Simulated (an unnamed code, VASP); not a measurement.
HgSO: VASP beside the unnamed code

POSCAR

```
HgSO
1.0
    3.8755140000      0.0000000000      0.0000000000
    0.0000000000      3.8755140000      0.0000000000
    0.0000000000      0.0000000000      6.5970770000
Hg O S
2 2 2
Direct
    0.0000000000      0.5000000000      0.2000000000
    0.5000000000      0.0000000000      0.8000000000
    0.0000000000      0.0000000000      0.0000000000
    0.5000000000      0.5000000000      0.0000000000
    0.0000000000      0.5000000000      0.6470000000
    0.5000000000      0.0000000000      0.3530000000
```

The input INCAR.step1:

```
PREC     = Accurate       # precision mode
ENCUT    = 660            # plane-wave cutoff, eV
ISMEAR   = -1             # smearing method
SIGMA    = 0.1            # smearing width, eV
LREAL    = False          # projectors in reciprocal space
LASPH    = True           # aspherical terms in the spheres
NELM     = 120            # most SCF steps
NBANDS   = 33             # bands
GGA      = PE             # functional
ALGO     = Normal         # electronic algorithm
EDIFF    = 1E-5           # SCF threshold, eV
LWAVE    = True           # write WAVECAR
LCHARG   = False          # write CHGCAR
GGA_COMPAT= False
```

Contents of INCAR.step2:

```
PREC     = Accurate       # precision mode
ENCUT    = 660            # plane-wave cutoff, eV
EDIFF    = 1E-6           # SCF threshold, eV
ISMEAR   = -1             # smearing method
SIGMA    = 0.1            # smearing width, eV
LREAL    = False          # projectors in reciprocal space
LASPH    = True           # aspherical terms in the spheres
NELM     = 120            # most SCF steps
ALGO     = Normal         # electronic algorithm
ISIF     = 2              # what is computed and relaxed
LWAVE    = False          # write WAVECAR
LCHARG   = False          # write CHGCAR
METAGGA  = R2SCAN         # meta-GGA
LMIXTAU  = True         
NBANDS   = 33             # bands
ISTART   = 1            
GGA_COMPAT= False
```

File KPOINTS:

```
regular mesh
0
Gamma
  9 9 5
```

Input for the unnamed code:

```yaml
crystal:
  lattice:
    - [3.875514, 0.0, 0.0]
    - [0.0, 3.875514, 0.0]
    - [0.0, 0.0, 6.597077]
  atoms:
    - { symbol: Hg, position: [0.0, 0.5, 0.2] }
    - { symbol: Hg, position: [0.5, 0.0, 0.8] }
    - { symbol: O, position: [0.0, 0.0, 0.0] }
    - { symbol: O, position: [0.5, 0.5, 0.0] }
    - { symbol: S, position: [0.0, 0.5, 0.647] }
    - { symbol: S, position: [0.5, 0.0, 0.353] }
  symmetry: { tolerance: 0.0003 }
kpoints:
  mp_grid: { grid: [9, 9, 5], shift: [0, 0, 0] }
  band_path:
    path:
      - [0.0, 0.0, 0.0]
      - [0.0, 0.5, 0.0]
      - [0.5, 0.5, 0.0]
      - [0.0, 0.0, 0.0]
      - [0.0, 0.0, 0.5]
      - [0.0, 0.5, 0.5]
      - [0.5, 0.5, 0.5]
      - [0.0, 0.0, 0.5]
      - [0.0, 0.5, 0.0]
      - [0.0, 0.5, 0.5]
      - [0.5, 0.5, 0.0]
    npoints: 6
magnetization:
  spin_polarized: false
scf:
  occupations: { method: fermi_dirac }
  lower_state_search: "off"
  max_iter: 200
hamiltonian:
  pseudopotentials: { kind: paw }
  xc: r2scan
basis:
  ecutwfc: 500
  fft_grid_basis: typed
output:
  forces: true
  stress: true
  eigenvalues: true
  bader: true
  populations: true
  elf: true
  write_potential: true
  volumetric_format: npy
  dos:
    e_range: [-12, 8]
    de: 0.05
    projected: { site_lists: { Hg: [Hg], O: [O], S: [S] } }
checkpoint:
  read: saved_state
```

Alike in both runs: task single point; functional r2SCAN; k mesh 9 × 9 × 5; no spin polarisation.

|  | VASP | unnamed code |
| --- | --- | --- |
| version | VASP 6.6.1 | unnamed code |
| potentials or method | VASP PAW PBE potentials, release 64 (Hg, O, S) | PAW plane waves |
| plane-wave cutoff (eV) | 660 | 500 |
| occupations | fermi-dirac, width 0.1 eV | fermi-dirac |
| valence electrons in the cell | 48 | 64 |

```csv
,VASP,unnamed code,unnamed code less VASP
pressure (GPa),-2.1,-3.0,-0.92
"traceless stress, the component that is largest in VASP (GPa)",-4.70,-4.60,+0.095
rms of the force components (eV/Å),0.344,0.357,+0.0133
```

VASP's potentials were made for PBE, not for r2SCAN. Atom by atom the forces differ by 0.052 eV/Å (rms over components). VASP's potentials hold 48 valence electrons a cell and the unnamed code's 64, so a difference there can come from the potentials and not from the codes.

Neither program's run includes spin-orbit coupling.
